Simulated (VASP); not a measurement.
## SiGe: single point with r2SCAN

SiGe:

```
Ge Si
1.0
     6.39516    0.00000    0.00000
     0.00000    6.39516    0.00000
     0.00000    0.00000    6.39516
Ge Si
8 8
Direct
  0.01206 0.99454 0.99555
  0.00433 0.00379 0.49613
  0.99858 0.49093 0.99590
  0.00013 0.49638 0.50591
  0.49421 0.01071 0.00416
  0.50764 0.01859 0.50241
  0.49824 0.48608 0.99339
  0.50295 0.50336 0.50911
  0.24036 0.25753 0.24927
  0.23054 0.25262 0.75131
  0.25842 0.74817 0.26406
  0.23155 0.75247 0.73734
  0.75570 0.23267 0.24728
  0.74243 0.23142 0.73545
  0.77262 0.75972 0.23636
  0.73894 0.75268 0.75761
```

```json
{
 "Program": "VASP 6.6.1",
 "Task": "single point",
 "Functional": "r2SCAN",
 "Potentials or basis": "VASP PAW PBE potentials, release 64 (Ge_d, Si)",
 "Cutoff": "520 eV",
 "k mesh": "2 × 2 × 2",
 "Occupations": "fermi-dirac, width 0.039 eV",
 "Spin": "no spin polarisation"
}
```

* Pressure: -0.3 GPa
* Largest force: 0.840 eV/Å
* Band gap on the k mesh: zero (band 72 reaches 11.08 eV, above the bottom of band 73 at 7.67 eV)

Forces in eV/Å, atoms in the order of the input:
```
Ge  -0.165 -0.157  0.002
Ge  -0.100 -0.285 -0.175
Ge  -0.317  0.201  0.115
Ge  -0.448  0.185 -0.299
Ge  -0.127 -0.467  0.005
Ge  -0.538 -0.554 -0.332
Ge  -0.041  0.322  0.197
Ge   0.020  0.182 -0.331
Si   0.320  0.120  0.119
Si   0.480  0.055  0.026
Si   0.354 -0.061 -0.164
Si   0.473 -0.059  0.219
Si   0.022  0.405 -0.124
Si   0.327  0.387  0.482
Si  -0.265 -0.260  0.157
Si   0.004 -0.015  0.101
```

Stress tensor (GPa, compression positive):
```
-0.69  0.18  0.11
 0.18 -0.34  0.15
 0.11  0.15  0.23
```

Levels at points of the mesh, in eV from the Fermi level:
| k point | band 69 | band 70 | band 71 | band 72 | band 73 | band 74 |
| --- | --- | --- | --- | --- | --- | --- |
| (0.00, 0.00, 0.00) | -0.64 | -0.63 | -0.53 | 2.61 | 2.71 | 2.78 |
| (0.50, 0.00, 0.00) | 0.04 | 0.07 | 0.39 | 0.41 | 0.80 | 0.87 |
| (0.00, 0.50, 0.00) | 0.02 | 0.06 | 0.42 | 0.43 | 0.68 | 0.91 |
| (0.00, 0.00, 0.50) | 0.15 | 0.17 | 0.31 | 0.36 | 0.74 | 0.87 |
| (0.50, 0.50, 0.00) | -1.13 | -1.08 | -0.94 | -0.86 | -0.78 | -0.62 |
| (0.00, 0.50, 0.50) | -1.31 | -1.01 | -0.87 | -0.80 | -0.73 | -0.64 |
| (0.50, 0.00, 0.50) | -1.04 | -0.97 | -0.87 | -0.85 | -0.81 | -0.70 |
| (0.50, 0.50, 0.50) | -3.35 | -3.19 | -3.13 | -2.98 | 1.92 | 1.93 |

Wall time 24 min on 1 thread of Oxide Virtual Turin-like Processor, on a shared host, peak memory 0.36 GiB.

Caveat: the k points lie up to 0.49 Å⁻¹ apart; the PAW data sets were made with another functional, which shifts forces and pressure a little.
